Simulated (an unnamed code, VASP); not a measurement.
## Two plane-wave programs on InAs

Contents of POSCAR:

```
InAs
1.0
    0.0314974636      3.0555420319      3.0555420319
    3.0555420319      0.0314974636      3.0555420319
    3.0555420319      3.0555420319      0.0314974636
In As
1 1
Direct
    0.0008427780      0.0008427780      0.0008427780
    0.2491572220      0.2491572220      0.2491572220
```

The input INCAR.step1:

```
  ALGO = Normal
  EDIFF = 1E-4
  ENCUT = 520
  GGA = PE
  ISMEAR = -1
  LASPH = True
  LCHARG = False
  LREAL = False
  LWAVE = True
  NBANDS = 16
  NELM = 80
  PREC = Accurate
  SIGMA = 0.02
```

The input INCAR.step2:

```
  ALGO = Normal
  EDIFF = 1E-6
  ENCUT = 520
  ISIF = 2
  ISMEAR = -1
  ISTART = 1
  LASPH = True
  LCHARG = False
  LMIXTAU = True
  LREAL = False
  LWAVE = False
  METAGGA = R2SCAN
  NBANDS = 16
  NELM = 80
  PREC = Accurate
  SIGMA = 0.02
```

The input KPOINTS:

```
k-points
0
Gamma
  8 8 8
```

Input for the unnamed code:

```yaml
crystal:
  lattice:
    - [0.0314974636, 3.0555420319, 3.0555420319]
    - [3.0555420319, 0.0314974636, 3.0555420319]
    - [3.0555420319, 3.0555420319, 0.0314974636]
  atoms:
    - { symbol: In, position: [0.000842778, 0.000842778, 0.000842778] }
    - { symbol: As, position: [0.249157222, 0.249157222, 0.249157222] }
kpoints:
  mp_grid: { grid: [8, 8, 8] }
  band_path:
    path:
      - [0.0, 0.0, 0.0]
      - [-0.5, -0.5, 0.0]
      - [-0.375, -0.375, 0.25]
      - [-0.375, 0.0, 0.375]
      - [0.0, 0.0, 0.5]
      - [-0.5, -0.25, 0.25]
      - [-0.013672, -0.013672, -0.013672]
    npoints: 1
hamiltonian:
  xc: r2scan
scf:
  occupations: { method: fermi_dirac, width: 0.02 }
  n_extra_bands: 4
output:
  forces: true
  stress: true
  eigenvalues: true
```

Change from the starting cell: epitaxial_111 strain -1.0%.

Alike in both runs: task single point; functional r2SCAN; k mesh 8 × 8 × 8; occupations fermi-dirac, width 0.02 eV; no spin polarisation.

|  | VASP | unnamed code |
| --- | --- | --- |
| version | VASP 6.6.1 | unnamed code |
| potentials or method | VASP PAW PBE potentials, release 64 (In_d, As) | plane waves, PAW |
| plane-wave cutoff (eV) | 520 | 500 |
| valence electrons in the cell | 18 | 28 |

|  | VASP | unnamed code | unnamed code less VASP |
| --- | --- | --- | --- |
| pressure (GPa) | 0.9 | 0.9 | 0.00 |
| traceless stress, the component that is largest in VASP (GPa) | -0.41 | -0.41 | +0.002 |

VASP's potentials were made for PBE, not for r2SCAN. With one functional, cell and mesh, what is left measures potentials, basis and numerics. VASP's potentials hold 18 valence electrons a cell and the unnamed code's 28, so a difference there can come from the potentials and not from the codes.

Time and hardware:

- unnamed code: 5.8 s of wall time on 2 threads of an AMD EPYC 7R13 (Zen 3), started by `dft run input.yaml --threads 2 --pin off --max-ram 20275MiB --backend cpu --events-out ev --progress --plain --runs-dir out`.

Each run was timed once on a shared host, so it is rough. A run may also have computed things that aren't shown. The unnamed code was a development build.
